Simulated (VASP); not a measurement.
# Zr (P-1) in VASP: single point with PBE

Aim: the single point of Zr with PBE.

Program: VASP 6.6.1. These are calculated values, not measurements. Logs are shortened: lines on timing, memory, paths and dates and some standing lists are left out, and cuts for length are marked.

## 1. The cell of the first run

The typed cell holds 2 atoms: a = 3.495 Å, b = 3.198 Å, c = 5.159 Å, α = 93.54°, β = 86.29°, γ = 119.31°.

## 2. Single point, PBE (atoms moved at random and the cell strained at random)

Input file INCAR:

```
  PREC = Accurate
  ENCUT = 500
  EDIFF = 1E-6
  ISMEAR = 0
  SIGMA = 0.15
  LREAL = F
  LASPH = T
  NELM = 120
  ALGO = Normal
  ISIF = 2
  LWAVE = F
  LCHARG = T
  GGA = PE
  LELF = T
  LVHAR = T
  NBANDS = 19
  GGA_COMPAT = F
```

Input file KPOINTS:

```
regular mesh
0
Gamma
  12 12 8
```

Input file POSCAR:

```
Zr
1.0
    3.4919173180      0.1101683412      0.1095729286
   -1.6505500768      2.7375206702     -0.0987017447
    0.1752033424     -0.0810819429      5.1556774715
Zr
2
Direct
    0.2551660196      0.6590156679      0.2721741110
    0.7448339804      0.3409843321      0.7278258890
```

Potentials or basis: VASP PAW PBE potentials, release 64 (Zr_sv).

On the command line:

```sh
$ cat potpaw_PBE.64/Zr_sv/POTCAR > POTCAR
$ mpirun -np 1 vasp_std > vasp.out
```

OUTCAR:

```text
PREC = Accurate
   ENCUT = 500
   EDIFF = 1E-6
   ISMEAR = 0
   LREAL = F
   LASPH = T
   NELM = 120
   ISIF = 2
   GGA = PE

 ion  position               nearest neighbor table
   1  0.255  0.659  0.272-   2 2.78   2 3.07   2 3.26   2 3.47   2 3.47   2 3.55
   2  0.745  0.341  0.728-   1 2.78   1 3.07   1 3.26   1 3.47   1 3.47   1 3.55

  LATTYP: Found a triclinic cell.
 ALAT       =     3.3911774069
 B/A-ratio  =     2.2765543116
 C/A-ratio  =     1.0307253835
 COS(alpha) =     0.0038622084
 COS(beta)  =     0.5690183566
 COS(gamma) =     0.6152496421

  Lattice vectors:

 A1 = (  -1.8413672412,  -2.8476890114,  -0.0108711839)
 A2 = (  -0.0156138220,  -5.6662916245,   5.2435080323)
 A3 = (  -3.4919173180,  -0.1101683412,  -0.1095729286)

Analysis of symmetry for initial positions (statically):
=====================================================================
 Subroutine PRICEL returns:
 Original cell was already a primitive cell.

 Routine SETGRP: Setting up the symmetry group for a
 triclinic supercell.

 Subroutine GETGRP returns: Found  2 space group operations
 (whereof  2 operations were pure point group operations)
 out of a pool of  2 trial point group operations.

The static configuration has the point symmetry S_2 .

Analysis of symmetry for dynamics (positions and initial velocities):
=====================================================================
 Subroutine PRICEL returns:
 Original cell was already a primitive cell.

 Routine SETGRP: Setting up the symmetry group for a
 triclinic supercell.

 Subroutine GETGRP returns: Found  2 space group operations
 (whereof  2 operations were pure point group operations)
 out of a pool of  2 trial point group operations.

The dynamic configuration has the point symmetry S_2 .

 Subroutine INISYM returns: Found  2 space group operations
 (whereof  2 operations are pure point group operations),
 and found     1 'primitive' translations

----------------------------------------------------------------------------------------

                                     Primitive cell

  volume of cell :      50.1539
[... 81 lines left out ...]
   ISTART =      0    job   : 0-new  1-cont  2-samecut
   ICHARG =      2    charge: 1-file 2-atom 10-const
   ISPIN  =      1    spin polarized calculation?
   LNONCOLLINEAR =      F non collinear calculations
   LSORBIT =      F    spin-orbit coupling
   LASPH  =      T    aspherical Exc in radial PAW
   ENCUT  =  500.0 eV  36.75 Ry    6.06 a.u.   6.37  5.83  9.41*2*pi/ulx,y,z
   NELM   =    120;   NELMIN=  2; NELMDL= -5     # of ELM steps
   EDIFF  = 0.1E-05   stopping-criterion for ELM
   LREAL  =      F    real-space projection
   EDIFFG = 0.1E-04   stopping-criterion for IOM
   NSW    =      0    number of steps for IOM
   IBRION =     -1    ionic relax: 0-MD 1-quasi-New 2-CG
   NFREE  =      0    steps in history (QN), initial steepest desc. (CG)
   ISIF   =      2    stress and relaxation
   ISYM   =      2    0-nonsym 1-usesym 2-fastsym
   POTIM  = 0.5000    time-step for ionic-motion
   TEBEG  =    0.0;   TEEND  =   0.0 temperature during run
   PSTRESS=    0.0 pullay stress
   NELECT =      24.0000    total number of electrons
   NUPDOWN=      -1.0000    fix difference up-down
   EMIN   =  10.00;   EMAX   =-10.00  energy-range for DOS
   EFERMI =   0.00;   METHOD = LEGACY
   ISMEAR =     0;   SIGMA  =   0.15  broadening in eV -4-tet -1-fermi 0-gaus
   EFERMI_NEDOS =   21; number of points for ismear=-14 and -15
   IALGO  =     38    algorithm
   IMIX   =      4    mixing-type and parameters
     AMIX     =   0.40;   BMIX     =  1.00
     AMIX_MAG =   1.60;   BMIX_MAG =  1.00
  volume/ion in A,a.u.               =      25.08       169.23
  Fermi-wavevector in a.u.,A,eV,Ry     =   1.280492  2.419780 22.308943  1.639661
  Thomas-Fermi vector in A             =   2.412917
   LORBIT       =      0    0 simple, 1 ext, 2 COOP (PROOUT), +10 PAW based schemes
   GGA     = PE    functional components
   LHFCALC =     F    Hartree Fock is set to
   AEXX    =    0.0000 exact exchange contribution
   IVDW    =     0    specifies the selected vdW correction
   LEPSILON=     F    determine dielectric tensor
   LRPA    =     F    only Hartree local field effects (RPA)
 non-spin polarized calculation
 Gauss-broadening in eV      SIGMA  =   0.15
  energy-cutoff  :      500.00
  volume of cell :       50.15
 maximum number of plane-waves:      1290
 NGX is ok and might be reduce to    28

 number of electron      24.0000000 magnetization

 Free energy of the ion-electron system (eV)
  ---------------------------------------------------
  ext. energy  EPLUGINS =         0.00000000
  ---------------------------------------------------
  free energy    TOTEN  =       -16.71659582 eV

  energy without entropy =      -16.68639434  energy(sigma->0) =      -16.70149508

 E-fermi :   7.9698     XC(G=0): -10.7193

 val. band max:        7.9694793478   @ k =   0.3333  -0.0000   0.2500
 cond. band min:       7.9709192296   @ k =  -0.1667   0.1667   0.2500
 fundamental gap:      0.0014398818
 Fermi energy:         7.9697941867

 k-point     1 :       0.0000    0.0000    0.0000
  band No.  band energies     occupation
      1     -40.8318      2.00000
      2     -40.6371      2.00000
      3     -19.3735      2.00000
      4     -18.6709      2.00000
      5     -18.4840      2.00000
      6     -18.4176      2.00000
[... 505 lines left out ...]
      6     -18.6683      2.00000
[... 11 lines left out ...]
     18      12.5674      0.00000
     19      13.4940      0.00000

 [... further k-points ...]

------------------------ aborting loop because EDIFF is reached ----------------------------------------

  FORCE on cell =-STRESS in cart. coord.  units (eV):
  Direction    XX          YY          ZZ          XY          YZ          ZX
  --------------------------------------------------------------------------------------
  -------------------------------------------------------------------------------------
  Total       -3.0406014     -1.4549902     -0.3940357     -0.2232561      0.1219443     -0.7481336
  in kB      -97.1326974    -46.4799914    -12.5875587     -7.1319674      3.8955385    -23.8992963
  external PRESSURE =     -52.0667492 kB  Pullay stress =       0.0000000 kB

 VOLUME and BASIS-vectors are now :
 -----------------------------------------------------------------------------
  energy-cutoff  :      500.00
  volume of cell :       50.15
      direct lattice vectors                 reciprocal lattice vectors
     3.491917318  0.110168341  0.109572929     0.281249782  0.169327063 -0.006894639
    -1.650550077  2.737520670 -0.098701745    -0.011502135  0.358576409  0.006030107
     0.175203342 -0.081081943  5.155677471    -0.006197564  0.003266002  0.194222903

 POSITION                                       TOTAL-FORCE (eV/Angst)
 -----------------------------------------------------------------------------------
     -0.14903      1.81011      1.36616         0.417063      0.010495     -0.959813
      2.16560      0.95650      3.80039        -0.417063     -0.010495      0.959813
 -----------------------------------------------------------------------------------
    total drift:                                0.000000     -0.000000     -0.000000

  FREE ENERGIE OF THE ION-ELECTRON SYSTEM (eV)
  ---------------------------------------------------
  free  energy   TOTEN  =       -16.7165958248 eV

  energy  without entropy=      -16.6863943396  energy(sigma->0) =      -16.70149508
```

OSZICAR:

```text
N       E                     dE             d eps       ncg     rms          rms(c)
DAV:   1     0.209967235855E+03    0.20997E+03   -0.12950E+04 22072   0.121E+03
DAV:   2    -0.171733431954E+01   -0.21168E+03   -0.20783E+03 25604   0.358E+02
DAV:   3    -0.171209877159E+02   -0.15404E+02   -0.15233E+02 40236   0.692E+01
DAV:   4    -0.175221192509E+02   -0.40113E+00   -0.40040E+00 26355   0.115E+01
DAV:   5    -0.175343245167E+02   -0.12205E-01   -0.12202E-01 32925   0.141E+00    0.132E+01
DAV:   6    -0.168328561321E+02    0.70147E+00   -0.12509E+00 23339   0.792E+00    0.500E+00
DAV:   7    -0.167106127690E+02    0.12224E+00   -0.61735E-01 30161   0.497E+00    0.103E+00
DAV:   8    -0.167155620820E+02   -0.49493E-02   -0.32349E-02 30303   0.119E+00    0.477E-01
DAV:   9    -0.167166901353E+02   -0.11281E-02   -0.50997E-03 25431   0.690E-01    0.661E-02
DAV:  10    -0.167165945514E+02    0.95584E-04   -0.26015E-04 26430   0.132E-01    0.260E-02
DAV:  11    -0.167165961073E+02   -0.15559E-05   -0.17918E-05 28705   0.412E-02    0.553E-03
DAV:  12    -0.167165958248E+02    0.28245E-06   -0.14182E-06 15640   0.104E-02
   1 F= -.16716596E+02 E0= -.16701495E+02  d E =-.302015E-01
```

stdout:

```text
POSCAR found type information on POSCAR Zr
 POSCAR found :  1 types and       2 ions
 scaLAPACK will be used
 LDA part: xc-table for (Slater+PW92), standard interpolation
 POSCAR, INCAR and KPOINTS ok, starting setup
 FFT: planning ... GRIDC
 FFT: planning ... GRID_SOFT
 FFT: planning ... GRID
 WAVECAR not read
 entering main loop
```

It took 3.8 min on 1 thread of Oxide Virtual Turin-like, shared host; peak memory 0.47 GiB.

Results:

```yaml
Free_energy: -16.7166 eV
Pressure: -5.2 GPa
Largest_force: 1.047 eV/Å
Band_gap_on_the_k_mesh: zero (bands 12 and 13 overlap by 1.05 eV)
```

Forces on the atoms (eV/Å):
```
Zr   0.417  0.010 -0.960
Zr  -0.417 -0.010  0.960
```

Stress tensor (GPa, compression positive):
```
-9.71 -0.71 -2.39
-0.71 -4.65  0.39
-2.39  0.39 -1.26
```

Levels at points of the mesh, in eV from the Fermi level:
| k point | band 8 | band 9 | band 10 | band 11 | band 12 | band 13 | band 14 | band 15 | band 16 | band 17 |
| --- | --- | --- | --- | --- | --- | --- | --- | --- | --- | --- |
| (0.00, 0.00, 0.00) | -26.20 | -5.24 | -2.63 | 0.03 | 0.28 | 0.93 | 1.55 | 1.90 | 2.21 | 2.62 |
| (0.50, 0.00, 0.00) | -26.37 | -2.17 | -1.84 | -0.82 | -0.52 | -0.14 | 0.54 | 1.74 | 4.13 | 4.77 |
| (0.00, 0.50, 0.00) | -26.32 | -2.19 | -2.03 | -1.48 | 0.17 | 0.41 | 1.25 | 1.73 | 3.60 | 4.41 |
| (0.50, 0.50, 0.00) | -26.25 | -2.49 | -2.24 | -2.04 | 0.14 | 0.23 | 1.62 | 2.88 | 3.85 | 4.77 |
| (0.00, 0.00, 0.50) | -26.34 | -3.66 | -3.50 | -0.44 | 0.31 | 0.55 | 1.28 | 1.40 | 1.50 | 2.57 |
| (0.50, 0.00, 0.50) | -26.32 | -2.65 | -2.52 | -0.92 | -0.66 | 1.05 | 1.46 | 2.65 | 3.08 | 4.36 |
| (0.00, 0.50, 0.50) | -26.31 | -2.51 | -2.35 | -1.01 | -0.78 | 1.57 | 1.67 | 2.76 | 3.05 | 4.17 |
| (0.50, 0.50, 0.50) | -26.32 | -2.23 | -2.14 | -1.25 | -0.55 | 1.05 | 1.15 | 2.75 | 3.00 | 4.02 |

Caveat: the cell differs from its parent crystal (atoms moved at random and the cell strained at random); the stress differs along the axes, from -10 to -1 GPa; forces of over 1 eV/Å act on the atoms, so gaps and moduli don't describe the material at rest.
